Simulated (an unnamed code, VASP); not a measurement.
This is a calculation of MnO for VASP 6.6.1.

INCAR

```
PREC = Accurate
ENCUT = 520
EDIFF = 1E-7
ISMEAR = -1
SIGMA = 0.05
LREAL = F
LASPH = T
NELM = 150
ALGO = Normal
ISIF = 2
LWAVE = F
LCHARG = T
ISPIN = 2
MAGMOM = 4 0
LORBIT = 11
LMAXMIX = 4
GGA = PE
IVDW = 12
LELF = T
LVHAR = T
NBANDS = 20
```

Contents of KPOINTS:

```
regular mesh
0
Gamma
  10 10 10
```

POSCAR

```
MnO
1.0
    0.0000000000      2.2531730023      2.2531730023
    2.2531730023      0.0000000000      2.2531730023
    2.2531730023      2.2531730023      0.0000000000
Mn O
1 1
Direct
    0.0000000000      0.0000000000      0.0000000000
    0.5000000000      0.5000000000      0.5000000000
```

Potentials or basis: VASP PAW PBE potentials, release 64 (Mn_pv, O).

Launch:

```console
$ cat potpaw_PBE.64/Mn_pv/POTCAR potpaw_PBE.64/O/POTCAR > POTCAR
$ mpirun -np 1 vasp_std > vasp.out
```

Q: Translate it to the unnamed code. Potentials there: unnamed-code PAW.

A: As run (the cutoff follows the program's own potentials):

File input.yaml:

```yaml
crystal:
  lattice:
    - [0.0, 2.2531730023, 2.2531730023]
    - [2.2531730023, 0.0, 2.2531730023]
    - [2.2531730023, 2.2531730023, 0.0]
  atoms:
    - { symbol: Mn, position: [0.0, 0.0, 0.0], spin: 4.0 }
    - { symbol: O, position: [0.5, 0.5, 0.5] }
hamiltonian:
  xc: pbe
  pseudopotentials: { kind: paw }
  dispersion: d3bj
magnetization:
  spin_polarized: true
kpoints:
  mp_grid: { grid: [10, 10, 10] }
scf:
  occupations: { method: fermi_dirac, width: 0.05 }
output:
  forces: true
  stress: true
  eigenvalues: true
```

Potentials or basis: unnamed-code PAW.

The run is started by

```bash
$ dft run input.yaml --threads 2 --pin off --max-ram 5120MiB --backend cpu --events-out ev --progress --plain --runs-dir out
```

Both were run:

|  | VASP | unnamed code | unnamed code less VASP |
| --- | --- | --- | --- |
| gap on the k mesh at the Fermi level (eV) | none | none | - |
| pressure (GPa) | -8.7 | -8.8 | -0.13 |
| net moment per atom (μB) | 2.42 | 2.42 | 0.000 |
| size of the moment on the site where the two differ most (μB) | 4.39 | 4.13 | -0.266 |

Site moments also hang on the region over which each program counts them. A gap of «none» marks a metal or a gap that the smearing closes. VASP's potentials hold 19 valence electrons a cell and the unnamed code's 21, so a difference there can come from the potentials and not from the codes.

Time and hardware:

|  | VASP | unnamed code |
| --- | --- | --- |
| wall time | not given | 2.2 s |
| run on | 1 core | 2 threads |
| processor | Intel Xeon 6975P-C (Granite Rapids) | AMD EPYC 7B13 (Zen 3) |
| launch command | `mpirun -np 1 vasp_std > vasp.out` | `dft run input.yaml --threads 2 --pin off --max-ram 5120MiB --backend cpu --events-out ev --progress --plain --runs-dir out` |

Each time is that of a single run on a shared host, so it is rough. A run may also have computed things that aren't shown. The unnamed code was a development build.
